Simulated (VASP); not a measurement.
# HoSiI4 (P-6m2) in VASP: notebook, part 2 of 2

VASP 6.6.1.

## Step 3: Single point, PBE

This run uses another cell than the first one, of 39.22 Å³/atom.

INCAR reads:

```
SYSTEM = HoSiI4
PREC = Accurate ; ENCUT = 500
EDIFF = 1E-6 ; ISMEAR = 0
SIGMA = 0.1 ; LREAL = .FALSE.
LASPH = .TRUE. ; NELM = 200
ALGO = Normal ; ISIF = 2
LWAVE = .FALSE. ; LCHARG = .TRUE.
GGA = PE ; LELF = .TRUE.
LVHAR = .TRUE. ; NBANDS = 30
GGA_COMPAT = .FALSE. ; LMAXMIX = 6
```

KPOINTS reads:

```
regular mesh
0
G
  12 12 2
  0 0 0
```

POSCAR reads:

```
HoSiI4
1.0
    4.0810730691      0.0000000000      0.0000000000
   -2.0405365345      3.5343129525      0.0000000000
    0.0000000000      0.0000000000     16.3137873553
Ho Si I
1 1 4
Direct
    0.6666666667      0.3333333333      0.5000000000
    0.6666666667      0.3333333333      0.0000000000
    0.3333333333      0.6666666667      0.6210511524
    0.0000000000      0.0000000000      0.8839655593
    0.0000000000      0.0000000000      0.1160344407
    0.3333333333      0.6666666667      0.3789488476
```

Potentials or basis: VASP PAW PBE potentials, release 64 (Ho_3, Si, I), 4f in core.

Run with:

```
cat potpaw_PBE.64/Ho_3/POTCAR potpaw_PBE.64/Si/POTCAR potpaw_PBE.64/I/POTCAR > POTCAR
mpirun -np 1 vasp_std > vasp.out
```

OUTCAR:

```text
SYSTEM = HoSiI4
   PREC = Accurate
   ENCUT = 500
   EDIFF = 1E-6
   ISMEAR = 0
   LREAL = .FALSE.
   LASPH = .TRUE.
   NELM = 200
   ISIF = 2
   GGA = PE

 ion  position               nearest neighbor table
   1  0.667  0.333  0.500-   3 3.07   6 3.07   3 3.07   6 3.07   3 3.07   6 3.07
   2  0.667  0.333  0.000-   4 3.02   5 3.02   4 3.02   5 3.02   4 3.02   5 3.02
   3  0.333  0.667  0.621-   1 3.07   1 3.07   1 3.07
   4  0.000  0.000  0.884-   2 3.02   2 3.02   2 3.02
   5  0.000  0.000  0.116-   2 3.02   2 3.02   2 3.02
   6  0.333  0.667  0.379-   1 3.07   1 3.07   1 3.07

  LATTYP: Found a hexagonal cell.
 ALAT       =     4.0810730691
 C/A-ratio  =     3.9974259414

  Lattice vectors:

 A1 = (   4.0810730691,   0.0000000000,   0.0000000000)
 A2 = (  -2.0405365345,   3.5343129525,   0.0000000000)
 A3 = (   0.0000000000,   0.0000000000,  16.3137873553)

Analysis of symmetry for initial positions (statically):
=====================================================================
 Subroutine PRICEL returns:
 Original cell was already a primitive cell.

 Routine SETGRP: Setting up the symmetry group for a
 hexagonal supercell.

 Subroutine GETGRP returns: Found 12 space group operations
 (whereof 12 operations were pure point group operations)
 out of a pool of 24 trial point group operations.

The static configuration has the point symmetry D_3h.

Analysis of symmetry for dynamics (positions and initial velocities):
=====================================================================
 Subroutine PRICEL returns:
 Original cell was already a primitive cell.

 Routine SETGRP: Setting up the symmetry group for a
 hexagonal supercell.

 Subroutine GETGRP returns: Found 12 space group operations
 (whereof 12 operations were pure point group operations)
 out of a pool of 24 trial point group operations.

The dynamic configuration has the point symmetry D_3h.

[... 128 lines left out ...]
  Fermi-wavevector in a.u.,A,eV,Ry     =   0.914376  1.727920 11.375601  0.836083
  Thomas-Fermi vector in A             =   2.038995
   LORBIT       =      0    0 simple, 1 ext, 2 COOP (PROOUT), +10 PAW based schemes
   GGA     = PE    functional components
   LHFCALC =     F    Hartree Fock is set to
   AEXX    =    0.0000 exact exchange contribution
   IVDW    =     0    specifies the selected vdW correction
   LEPSILON=     F    determine dielectric tensor
   LRPA    =     F    only Hartree local field effects (RPA)
 non-spin polarized calculation
 Gauss-broadening in eV      SIGMA  =   0.10
  energy-cutoff  :      500.00
  volume of cell :      235.31
 maximum number of plane-waves:      6012
 NGX is ok and might be reduce to    30
   NGX = 15   NGY = 15   NGZ = 59

 number of electron      40.9999998 magnetization

 Free energy of the ion-electron system (eV)
  ---------------------------------------------------
  ext. energy  EPLUGINS =         0.00000000
  ---------------------------------------------------
  free energy    TOTEN  =       -19.45456511 eV

  energy without entropy =      -19.43358424  energy(sigma->0) =      -19.44407467

 E-fermi :   4.2256     XC(G=0):  -8.0218

 val. band max:        4.2198564404   @ k =   0.3333   0.3333   0.5000
 cond. band min:       4.2341812416   @ k =   0.3333   0.1667   0.0000
 fundamental gap:      0.0143248012
 Fermi energy:         4.2255857246

 k-point     1 :       0.0000    0.0000    0.0000
  band No.  band energies     occupation
      1     -20.8870      2.00000
      2     -20.7431      2.00000
      3     -20.7431      2.00000
      4     -10.3422      2.00000
      5     -10.2829      2.00000
      6      -9.8460      2.00000
[... 781 lines left out ...]
     29       7.5164      0.00000
     30       8.1730      0.00000

 [... further k-points ...]

------------------------ aborting loop because EDIFF is reached ----------------------------------------

  FORCE on cell =-STRESS in cart. coord.  units (eV):
  Direction    XX          YY          ZZ          XY          YZ          ZX
  --------------------------------------------------------------------------------------
  -------------------------------------------------------------------------------------
  Total        0.0940530      0.0940530      0.1392188      0.0000000     -0.0000000      0.0000000
  in kB        0.6403966      0.6403966      0.9479257      0.0000000     -0.0000000      0.0000000
  external PRESSURE =       0.7429063 kB  Pullay stress =       0.0000000 kB

 VOLUME and BASIS-vectors are now :
 -----------------------------------------------------------------------------
  energy-cutoff  :      500.00
  volume of cell :      235.31
      direct lattice vectors                 reciprocal lattice vectors
     4.081073069  0.000000000  0.000000000     0.245033594  0.141470211  0.000000000
    -2.040536535  3.534312953  0.000000000     0.000000000  0.282940422  0.000000000
     0.000000000  0.000000000 16.313787355     0.000000000  0.000000000  0.061297844

 POSITION                                       TOTAL-FORCE (eV/Angst)
 -----------------------------------------------------------------------------------
      2.04054      1.17810      8.15689        -0.000000      0.000000      0.000000
      2.04054      1.17810      0.00000        -0.000000      0.000000      0.000000
     -0.00000      2.35621     10.13170         0.000000     -0.000000      0.032311
      0.00000      0.00000     14.42083         0.000000     -0.000000      0.000083
      0.00000      0.00000      1.89296         0.000000     -0.000000     -0.000083
     -0.00000      2.35621      6.18209         0.000000     -0.000000     -0.032311
 -----------------------------------------------------------------------------------
    total drift:                                0.000000     -0.000000      0.000000

  FREE ENERGIE OF THE ION-ELECTRON SYSTEM (eV)
  ---------------------------------------------------
  free  energy   TOTEN  =       -19.4545651116 eV

  energy  without entropy=      -19.4335842363  energy(sigma->0) =      -19.44407467
```

OSZICAR:

```text
N       E                     dE             d eps       ncg     rms          rms(c)
DAV:   1     0.292450536761E+03    0.29245E+03   -0.14656E+04  2288   0.108E+03
DAV:   2     0.143164779285E+02   -0.27813E+03   -0.26430E+03  3708   0.322E+02
DAV:   3    -0.184252786723E+02   -0.32742E+02   -0.32047E+02  3632   0.876E+01
DAV:   4    -0.195440067029E+02   -0.11187E+01   -0.11117E+01  2934   0.148E+01
DAV:   5    -0.196361148710E+02   -0.92108E-01   -0.92073E-01  3776   0.595E+00    0.215E+01
DAV:   6    -0.194634530316E+02    0.17266E+00   -0.32882E-01  3104   0.239E+00    0.125E+01
DAV:   7    -0.194643193432E+02   -0.86631E-03   -0.31378E-01  3218   0.237E+00    0.746E-01
DAV:   8    -0.194671698928E+02   -0.28505E-02   -0.18952E-01  3334   0.159E+00    0.916E-01
DAV:   9    -0.194569503545E+02    0.10220E-01   -0.13060E-02  3366   0.711E-01    0.362E-01
DAV:  10    -0.194545545021E+02    0.23959E-02   -0.68661E-03  3776   0.466E-01    0.231E-01
DAV:  11    -0.194545025488E+02    0.51953E-04   -0.15000E-03  2806   0.154E-01    0.171E-01
DAV:  12    -0.194546067742E+02   -0.10423E-03   -0.22831E-04  3474   0.843E-02    0.653E-02
DAV:  13    -0.194545788629E+02    0.27911E-04   -0.11652E-04  3186   0.561E-02    0.354E-02
DAV:  14    -0.194545609584E+02    0.17904E-04   -0.20522E-05  3372   0.242E-02    0.189E-02
DAV:  15    -0.194545642180E+02   -0.32596E-05   -0.63983E-06  2568   0.105E-02    0.398E-03
DAV:  16    -0.194545658205E+02   -0.16025E-05   -0.20259E-06  2442   0.795E-03    0.898E-03
DAV:  17    -0.194545651116E+02    0.70889E-06   -0.37422E-07  1766   0.498E-03
   1 F= -.19454565E+02 E0= -.19444075E+02  d E =-.209809E-01
```

stdout:

```text
POSCAR found type information on POSCAR HoSiI
 POSCAR found :  3 types and       6 ions
 scaLAPACK will be used
 LDA part: xc-table for (Slater+PW92), standard interpolation
 POSCAR, INCAR and KPOINTS ok, starting setup
 FFT: planning ... GRIDC
 FFT: planning ... GRID_SOFT
 FFT: planning ... GRID
 WAVECAR not read
 entering main loop
```

It took 6.4 min on 1 thread of Intel Xeon Platinum 8259CL at 2.50GHz (Skylake/Cascade Lake), shared host; peak memory 0.46 GiB.

What came out:

```
Free energy            : -19.4546 eV
Pressure               : 0.1 GPa
Largest force          : 0.032 eV/Å
Band gap on the k mesh : zero (an odd number of electrons rules out a gap without spin polarisation)
```

Forces on the atoms (eV/Å):
```
Ho   0.000  0.000  0.000
Si   0.000  0.000  0.000
I    0.000  0.000  0.032
I    0.000  0.000  0.000
I    0.000  0.000  0.000
I    0.000  0.000 -0.032
```

Caveat: spin-orbit coupling is left out, which moves the levels of the heavy elements; this functional lacks dispersion, which binds layers or chains, so the pressure and a relaxed spacing across them are unreliable; the 4f electrons are frozen in the core, so they carry no moment and show no levels; an odd number of electrons without spin polarisation forces a metal; a magnetic or distorted state may lie lower; the run has no spin polarisation. Spin polarisation is off, so any magnetic state and its effect on volume and gap are missing.

The gap in the log of VASP goes by the Fermi energy; the results here count the filled bands.